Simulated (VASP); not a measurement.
# LaGaO3 (Pm-3m) in VASP: a series of runs, part 2 of 2

VASP 6.6.1. Earlier steps stand in the parts before.

### Step 3. Relaxation of cell and atoms, LDA

This run uses another cell than the first one, of 11.23 Å³/atom.

INCAR reads:

```
SYSTEM = LaGaO3
  PREC = Accurate
  ENCUT = 600
  EDIFF = 1E-7
  ISMEAR = 0
  SIGMA = 0.02
  LREAL = .False.
  LASPH = .True.
  NELM = 200
  ALGO = Normal
  ISIF = 3
  LWAVE = .False.
  LCHARG = .False.
  GGA = CA
  IBRION = 2
  NSW = 100
  EDIFFG = -0.002
  GGA_COMPAT = .False.
  NELMIN = 4
  LMAXMIX = 6
```

KPOINTS reads:

```
Automatic mesh
0
Gamma
  6 6 6
  0 0 0
```

POSCAR reads:

```
LaGaO3
1.0
    3.8293148687      0.0000000000      0.0000000000
    0.0000000000      3.8293148687      0.0000000000
    0.0000000000      0.0000000000      3.8293148687
La Ga O
1 1 3
Direct
    0.0000000000      0.0000000000      0.0000000000
    0.5000000000      0.5000000000      0.5000000000
    0.5000000000      0.5000000000      0.0000000000
    0.0000000000      0.5000000000      0.5000000000
    0.5000000000      0.0000000000      0.5000000000
```

Potentials or basis: VASP PAW LDA potentials, release 64 (La, Ga_d, O).

On the command line:

```bash
$ cat potpaw_LDA.64/La/POTCAR potpaw_LDA.64/Ga_d/POTCAR potpaw_LDA.64/O/POTCAR > POTCAR
$ mpirun -np 1 vasp_std > vasp.out
```

OUTCAR:

```text
SYSTEM = LaGaO3
   PREC = Accurate
   ENCUT = 600
   EDIFF = 1E-7
   ISMEAR = 0
   LREAL = .False.
   LASPH = .True.
   NELM = 200
   ISIF = 3
   GGA = CA
   IBRION = 2
   NSW = 100
   EDIFFG = -0.002
   NELMIN = 4

 ion  position               nearest neighbor table
   1  0.000  0.000  0.000-   3 2.71   4 2.71   5 2.71   4 2.71   5 2.71   3 2.71   4 2.71   4 2.71
                             3 2.71   5 2.71   5 2.71   3 2.71
   2  0.500  0.500  0.500-   3 1.91   4 1.91   5 1.91   3 1.91   5 1.91   4 1.91
   3  0.500  0.500  0.000-   2 1.91   2 1.91   1 2.71   1 2.71   1 2.71   1 2.71
   4  0.000  0.500  0.500-   2 1.91   2 1.91   1 2.71   1 2.71   1 2.71   1 2.71
   5  0.500  0.000  0.500-   2 1.91   2 1.91   1 2.71   1 2.71   1 2.71   1 2.71

  LATTYP: Found a simple cubic cell.
 ALAT       =     3.8293148687

  Lattice vectors:

 A1 = (   3.8293148687,   0.0000000000,   0.0000000000)
 A2 = (   0.0000000000,   3.8293148687,   0.0000000000)
 A3 = (   0.0000000000,   0.0000000000,   3.8293148687)

Analysis of symmetry for initial positions (statically):
=====================================================================
 Subroutine PRICEL returns:
 Original cell was already a primitive cell.

 Routine SETGRP: Setting up the symmetry group for a
 simple cubic supercell.

 Subroutine GETGRP returns: Found 48 space group operations
 (whereof 48 operations were pure point group operations)
 out of a pool of 48 trial point group operations.

The static configuration has the point symmetry O_h .

Analysis of symmetry for dynamics (positions and initial velocities):
=====================================================================
 Subroutine PRICEL returns:
 Original cell was already a primitive cell.

 Routine SETGRP: Setting up the symmetry group for a
 simple cubic supercell.

 Subroutine GETGRP returns: Found 48 space group operations
 (whereof 48 operations were pure point group operations)
 out of a pool of 48 trial point group operations.
[... 110 lines left out ...]
   POTIM  = 0.5000    time-step for ionic-motion
   TEBEG  =    0.0;   TEEND  =   0.0 temperature during run
   PSTRESS=    0.0 pullay stress
   NELECT =      42.0000    total number of electrons
   NUPDOWN=      -1.0000    fix difference up-down
   EMIN   =  10.00;   EMAX   =-10.00  energy-range for DOS
   EFERMI =   0.00;   METHOD = LEGACY
   ISMEAR =     0;   SIGMA  =   0.02  broadening in eV -4-tet -1-fermi 0-gaus
   EFERMI_NEDOS =   21; number of points for ismear=-14 and -15
   IALGO  =     38    algorithm
   IMIX   =      4    mixing-type and parameters
     AMIX     =   0.40;   BMIX     =  1.00
     AMIX_MAG =   1.60;   BMIX_MAG =  1.00
  volume/ion in A,a.u.               =      11.23        75.79
  Fermi-wavevector in a.u.,A,eV,Ry     =   1.486062  2.808249 30.046827  2.208379
  Thomas-Fermi vector in A             =   2.599395
   LORBIT       =      0    0 simple, 1 ext, 2 COOP (PROOUT), +10 PAW based schemes
   GGA     = CA    functional components
   LHFCALC =     F    Hartree Fock is set to
   AEXX    =    0.0000 exact exchange contribution
   IVDW    =     0    specifies the selected vdW correction
   LEPSILON=     F    determine dielectric tensor
   LRPA    =     F    only Hartree local field effects (RPA)
 conjugate gradient relaxation of ions
 non-spin polarized calculation
 Gauss-broadening in eV      SIGMA  =   0.02
  energy-cutoff  :      600.00
  volume of cell :       56.15
 maximum number of plane-waves:      1891
 NGX is ok and might be reduce to    32
   NGX = 15   NGY = 15   NGZ = 15

--------------------------------------- Ionic step        1  -------------------------------------------

 number of electron      42.0000023 magnetization

 Free energy of the ion-electron system (eV)
  ---------------------------------------------------
  ext. energy  EPLUGINS =         0.00000000
  ---------------------------------------------------
  free energy    TOTEN  =       -40.22744322 eV

  energy without entropy =      -40.22744322  energy(sigma->0) =      -40.22744322

------------------------ aborting loop because EDIFF is reached ----------------------------------------

  FORCE on cell =-STRESS in cart. coord.  units (eV):
  Direction    XX          YY          ZZ          XY          YZ          ZX
  --------------------------------------------------------------------------------------
  -------------------------------------------------------------------------------------
  Total        0.2202145      0.2202145      0.2202145      0.0000000      0.0000000     -0.0000000
  in kB        6.2833802      6.2833802      6.2833802      0.0000000      0.0000000     -0.0000000
  external PRESSURE =       6.2833802 kB  Pullay stress =       0.0000000 kB
[... 65 lines left out ...]
--------------------------------------- Ionic step        3  -------------------------------------------

 number of electron      42.0000021 magnetization

 Free energy of the ion-electron system (eV)
  ---------------------------------------------------
  ext. energy  EPLUGINS =         0.00000000
  ---------------------------------------------------
  free energy    TOTEN  =       -40.22775179 eV

  energy without entropy =      -40.22775179  energy(sigma->0) =      -40.22775179

 E-fermi :   7.3388     XC(G=0): -12.5409

 val. band max:        7.2112763158   @ k =   0.5000   0.5000   0.5000
 cond. band min:      10.5599627395   @ k =   0.0000   0.0000   0.0000
 fundamental gap:      3.3486864238
 Fermi energy:         7.3387733887

 k-point     1 :       0.0000    0.0000    0.0000
  band No.  band energies     occupation
      1     -23.1596      2.00000
      2     -10.8134      2.00000
      3      -9.2595      2.00000
      4      -9.2595      2.00000
      5      -6.7681      2.00000
      6      -6.7681      2.00000
[... 581 lines left out ...]
  FREE ENERGIE OF THE ION-ELECTRON SYSTEM (eV)
  ---------------------------------------------------
  free  energy   TOTEN  =       -40.2277517941 eV

  energy  without entropy=      -40.2277517941  energy(sigma->0) =      -40.22775179

 reached required accuracy - stopping structural energy minimisation
```

OSZICAR:

```text
N       E                     dE             d eps       ncg     rms          rms(c)
DAV:   1     0.407628106509E+03    0.40763E+03   -0.21165E+04  1168   0.331E+03
[... 27 lines left out ...]
DAV:   1    -0.402308301745E+02   -0.35273E-02   -0.76980E-02  1221   0.406E+00    0.361E-01
DAV:   2    -0.402284124221E+02    0.24178E-02   -0.93439E-03  1430   0.169E+00    0.158E-01
DAV:   3    -0.402278195088E+02    0.59291E-03   -0.24075E-03  1621   0.666E-01    0.448E-02
DAV:   4    -0.402277771895E+02    0.42319E-04   -0.64913E-04  1763   0.215E-01    0.351E-02
DAV:   5    -0.402277592884E+02    0.17901E-04   -0.25588E-04  1363   0.113E-01    0.158E-02
DAV:   6    -0.402277530359E+02    0.62525E-05   -0.20678E-05  1559   0.570E-02    0.807E-03
DAV:   7    -0.402277517709E+02    0.12650E-05   -0.97348E-06  1715   0.240E-02    0.171E-03
DAV:   8    -0.402277517941E+02   -0.23205E-07   -0.64143E-07  1382   0.597E-03
   3 F= -.40227752E+02 E0= -.40227752E+02  d E =-.308573E-03
```

Run time: 96 s. Hardware: 1 thread of Intel Xeon 8481C, shared host; peak memory 0.19 GiB.

What came out:

| Quantity | Value |
| --- | --- |
| Free energy | -40.2278 eV |
| Relaxed volume | 11.26 Å³/atom |
| Relaxed cell | a = 3.833 Å, b = 3.833 Å, c = 3.833 Å, α = 90.00°, β = 90.00°, γ = 90.00° |
| Space group after relaxing (to 0.1 Å) | Pm-3m (No. 221) |
| Energy gained by relaxing | 0.1 meV/atom |
| Ionic steps | 3 |
| Pressure after relaxing | 0.0 GPa |
| Band gap on the k mesh | 3.35 eV (least direct gap 3.61 eV) |

Step by step:
```csv
step,energy change (eV),largest force (eV/Å),pressure (GPa),volume (Å³)
1,0.0000,0.0000,0.63,56.15
2,0.0001,0.0000,-0.73,56.51
3,-0.0003,0.0000,0.01,56.31
```

Final structure:
```
CELL_PARAMETERS angstrom
3.83298 0.00000 0.00000
0.00000 3.83298 0.00000
0.00000 0.00000 3.83298
ATOMIC_POSITIONS crystal
La 0.00000 0.00000 0.00000
Ga 0.50000 0.50000 0.50000
O 0.50000 0.50000 0.00000
O 0.00000 0.50000 0.50000
O 0.50000 0.00000 0.50000
```

Levels at points of the mesh, in eV from the valence-band top:
```
           k point  band 17  band 18  band 19  band 20  band 21  band 22  band 23  band 24  band 25
(0.00, 0.00, 0.00)    -1.44    -1.44    -0.26    -0.26    -0.26     3.35     3.35     4.14     4.31
(0.50, 0.00, 0.00)    -2.55    -1.40    -1.40    -1.19    -1.19     4.03     4.20     4.33     4.41
(0.50, 0.50, 0.00)    -2.38    -1.38    -1.38    -0.07    -0.03     4.05     4.05     4.32     4.36
(0.50, 0.50, 0.50)    -0.04    -0.04    -0.04     0.00     0.00     4.19     4.19     4.19     4.41
```

Caveat: spin-orbit coupling is left out, which moves the levels of the heavy elements. A k mesh can miss the band edges.

### Step 4. Single point, LDA

This run uses another cell than the first one, of 11.23 Å³/atom.

INCAR reads:

```
SYSTEM = LaGaO3
  PREC = Accurate
  ENCUT = 600
  EDIFF = 1E-6
  ISMEAR = 0
  SIGMA = 0.1
  LREAL = .False.
  LASPH = .True.
  NELM = 200
  ALGO = Normal
  ISIF = 2
  LWAVE = .False.
  LCHARG = .False.
  NBANDS = 29
  GGA_COMPAT = .False.
  LMAXMIX = 6
```

KPOINTS is that of step 3.

POSCAR is that of step 3.

On the command line:

```bash
$ cat potpaw_LDA.64/La/POTCAR potpaw_LDA.64/Ga_d/POTCAR potpaw_LDA.64/O/POTCAR > POTCAR
$ mpirun -np 1 vasp_std > vasp.out
```

It took 27 s on 1 thread of Intel Xeon 8481C, shared host; peak memory 0.19 GiB.

The run converged. Its results:

| Item | Value |
| --- | --- |
| Free energy | -40.2274 eV |
| Pressure | 0.6 GPa |
| Band gap on the k mesh | 3.35 eV (least direct gap 3.61 eV) |

Levels at points of the mesh, in eV from the valence-band top:
```tsv
k point	band 18	band 19	band 20	band 21	band 22	band 23	band 24	band 25
(0.00, 0.00, 0.00)	-1.46	-0.26	-0.26	-0.26	3.35	3.35	4.18	4.32
(0.50, 0.00, 0.00)	-1.41	-1.41	-1.20	-1.20	4.04	4.21	4.34	4.42
(0.50, 0.50, 0.00)	-1.39	-1.39	-0.07	-0.03	4.05	4.05	4.33	4.38
(0.50, 0.50, 0.50)	-0.05	-0.05	0.00	0.00	4.20	4.20	4.20	4.42
```

Caveat: spin-orbit coupling is left out, which moves the levels of the heavy elements.

### Step 5. Summary

```tsv
task	cell	smearing	gap on the mesh (eV)	pressure (GPa)
single point	a = 3.890 Å, 5 atoms	gaussian 0.1 eV	3.31	-8.5
relaxation of cell and atoms	relaxed from a = 3.829 Å, 5 atoms	gaussian 0.02 eV	3.35	0.0
single point	a = 3.829 Å, 5 atoms	gaussian 0.1 eV	3.35	0.6
```

Alike in all rows: level LDA; potentials or basis VASP PAW LDA potentials, release 64 (La, Ga_d, O); no spin polarisation; k mesh 6 × 6 × 6; cutoff (eV) 600.

Caveats: spin-orbit coupling is left out, which moves the levels of the heavy elements; the cell stands under tension (at least some runs).

Total energies depend on the potentials used, so only differences within one code and one set of settings carry meaning.
